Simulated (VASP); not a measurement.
## Si16Au (a cell with a defect): single point with PBE

System: Si16Au (a cell with a defect).

```
CELL_PARAMETERS angstrom
0.00000 5.43000 5.43000
5.43000 0.00000 5.43000
5.43000 5.43000 0.00000
ATOMIC_POSITIONS crystal
Si 0.99304 0.97634 0.99916
Si 0.12135 0.09495 0.12673
Si 0.00397 0.99021 0.49782
Si 0.12333 0.11440 0.62676
Si 0.00740 0.46596 0.99515
Si 0.10845 0.60477 0.12447
Si 0.00755 0.48596 0.50301
Si 0.14760 0.62012 0.62852
Si 0.49305 0.99016 0.99408
Si 0.62143 0.10277 0.12199
Si 0.49641 0.02350 0.49323
Si 0.63201 0.13781 0.62471
Si 0.48429 0.46954 0.97415
Si 0.65423 0.63414 0.14503
Si 0.53183 0.51210 0.52798
Si 0.64797 0.65576 0.63963
Au 0.38902 0.46829 0.32013
```

| Quantity | Value |
| --- | --- |
| Program | VASP 6.6.1 |
| Task | single point |
| Functional | PBE |
| Potentials or basis | VASP PAW PBE potentials, release 64 (Si, Au) |
| Cutoff | 520 eV |
| k mesh | 2 × 2 × 2 |
| Occupations | fermi-dirac, width 0.05 eV |
| Spin | collinear spin, zero start |
| Starting moments | [0.0, 0.0, 0.0, 0.0, 0.0, 0.0, 0.0, 0.0, 0.0, 0.0, 0.0, 0.0, 0.0, 0.0, 0.0, 0.0, 0.0] μB |
| Dipole correction | no |
| Further INCAR settings | LREAL = Auto; ALGO = Normal; EDIFF = 1e-06; NBANDS = 56 |

```yaml
Pressure: 6.7 GPa
Largest_force: 0.422 eV/Å
Net_moment: 0.00 μB per cell
Valence_electrons_inside_the_program's_atomic_spheres: Si 1.70, 1.72, 1.68, 1.67, 1.69, 1.66 (each value once); Au 9.98
```

Forces in eV/Å, atoms in the order of the input:
```
Si  -0.035  0.036  0.002
Si  -0.054  0.062  0.000
Si  -0.021  0.029 -0.004
Si  -0.005  0.002  0.004
Si  -0.051  0.037 -0.023
Si  -0.027  0.024 -0.028
Si   0.027 -0.042 -0.082
Si  -0.023  0.025 -0.005
Si  -0.036  0.065  0.024
Si  -0.008  0.026  0.034
Si   0.045 -0.020  0.090
Si  -0.022  0.004  0.002
Si  -0.027  0.037  0.007
Si  -0.040  0.039 -0.015
Si  -0.048  0.036 -0.013
Si   0.039 -0.048 -0.004
Au   0.286 -0.309  0.012
```

Stress tensor (GPa, compression positive):
```
6.39 0.09 0.25
0.09 6.42 0.00
0.25 0.00 7.27
```

Levels at points of the mesh, in eV from the Fermi level:
Spin up:
| k point | band 33 | band 34 | band 35 | band 36 | band 37 | band 38 | band 39 | band 40 | band 41 | band 42 |
| --- | --- | --- | --- | --- | --- | --- | --- | --- | --- | --- |
| (0.00, 0.00, 0.00) | -1.40 | -1.32 | -1.23 | -0.87 | -0.83 | -0.26 | -0.24 | 0.02 | 0.09 | 0.34 |
| (0.50, 0.00, 0.00) | -2.34 | -1.64 | -1.44 | -1.35 | -0.77 | 0.17 | 0.50 | 0.68 | 0.70 | 0.94 |
| (0.00, 0.50, 0.00) | -2.42 | -1.53 | -1.45 | -1.39 | -0.71 | 0.33 | 0.53 | 0.80 | 0.88 | 0.96 |
| (0.00, 0.00, 0.50) | -2.43 | -1.47 | -1.39 | -1.22 | -0.68 | 0.05 | 0.19 | 0.62 | 0.76 | 0.91 |
| (0.50, 0.50, 0.50) | -2.42 | -1.59 | -1.42 | -1.32 | -1.05 | -0.18 | 0.31 | 0.67 | 0.77 | 0.93 |
| (0.50, 0.50, 0.00) | -2.29 | -2.10 | -2.07 | -1.44 | -1.08 | 0.22 | 0.45 | 1.32 | 1.41 | 1.55 |
| (0.00, 0.50, 0.50) | -2.17 | -2.01 | -1.97 | -1.66 | -1.11 | 0.11 | 0.41 | 1.29 | 1.41 | 1.55 |
| (0.50, 0.00, 0.50) | -2.20 | -1.99 | -1.83 | -1.73 | -1.28 | 0.13 | 0.41 | 1.30 | 1.42 | 1.65 |
Spin down:
| k point | band 33 | band 34 | band 35 | band 36 | band 37 | band 38 | band 39 | band 40 | band 41 | band 42 |
| --- | --- | --- | --- | --- | --- | --- | --- | --- | --- | --- |
| (0.00, 0.00, 0.00) | -1.40 | -1.32 | -1.23 | -0.87 | -0.83 | -0.26 | -0.24 | 0.02 | 0.09 | 0.34 |
| (0.50, 0.00, 0.00) | -2.34 | -1.64 | -1.44 | -1.35 | -0.77 | 0.17 | 0.50 | 0.68 | 0.70 | 0.94 |
| (0.00, 0.50, 0.00) | -2.42 | -1.53 | -1.45 | -1.39 | -0.71 | 0.33 | 0.53 | 0.80 | 0.88 | 0.96 |
| (0.00, 0.00, 0.50) | -2.43 | -1.47 | -1.39 | -1.22 | -0.68 | 0.05 | 0.19 | 0.62 | 0.76 | 0.91 |
| (0.50, 0.50, 0.50) | -2.42 | -1.59 | -1.42 | -1.32 | -1.05 | -0.18 | 0.31 | 0.67 | 0.77 | 0.93 |
| (0.50, 0.50, 0.00) | -2.29 | -2.10 | -2.07 | -1.44 | -1.08 | 0.22 | 0.45 | 1.32 | 1.41 | 1.55 |
| (0.00, 0.50, 0.50) | -2.17 | -2.01 | -1.97 | -1.66 | -1.11 | 0.11 | 0.41 | 1.29 | 1.41 | 1.55 |
| (0.50, 0.00, 0.50) | -2.20 | -1.99 | -1.83 | -1.73 | -1.28 | 0.13 | 0.41 | 1.30 | 1.42 | 1.65 |

It took 6.5 min on 1 thread of Intel(R) Xeon(R) Platinum 8488C (Sapphire Rapids), with other jobs on the host, peak memory 0.72 GiB.

Caveat: the k points lie up to 0.50 Å⁻¹ apart; no moment was typed at the start, so none could form; spin-orbit coupling is left out, which moves the levels of the heavy elements.
